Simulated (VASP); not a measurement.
## LiFeN: single point with PBE

LiFeN:

```
Fe N Li
1.0
     3.10060    0.00000    0.00000
    -1.55030    2.68520    0.00000
     0.00000    0.00000    4.14534
Fe N Li
1 1 1
Direct
  0.33333 0.66667 0.50000
  0.00000 0.00000 0.50000
  0.00000 0.00000 0.00000
```

```
Program             : VASP 6.6.1
Task                : single point
Functional          : PBE
Potentials or basis : VASP PAW PBE potentials, release 64 (Fe, N, Li_sv)
Cutoff              : 520 eV
k mesh              : 8 × 8 × 6
Occupations         : fermi-dirac, width 0.05 eV
Spin                : collinear spin, ferromagnetic start
Starting moments    : [2.2, 0.0, 0.0] μB
Fixed moment        : 2.2 μB
```

| Property | Result |
| --- | --- |
| Net moment | 2.20 μB per cell |
| Site moments | Fe +2.03; N +0.07; Li -0.00 μB |
| Valence electrons inside the program's atomic spheres | Fe 7.61; N 3.75; Li 2.10 |

Run time: 39 s on 1 thread of Intel Xeon 8481C, with other jobs on the host, peak memory 0.19 GiB.

Caveat: the total moment is fixed, so each spin has its own Fermi level and the state may be an excited one; a cell with one magnetic atom can't hold antiferromagnetic order, which such compounds often take.
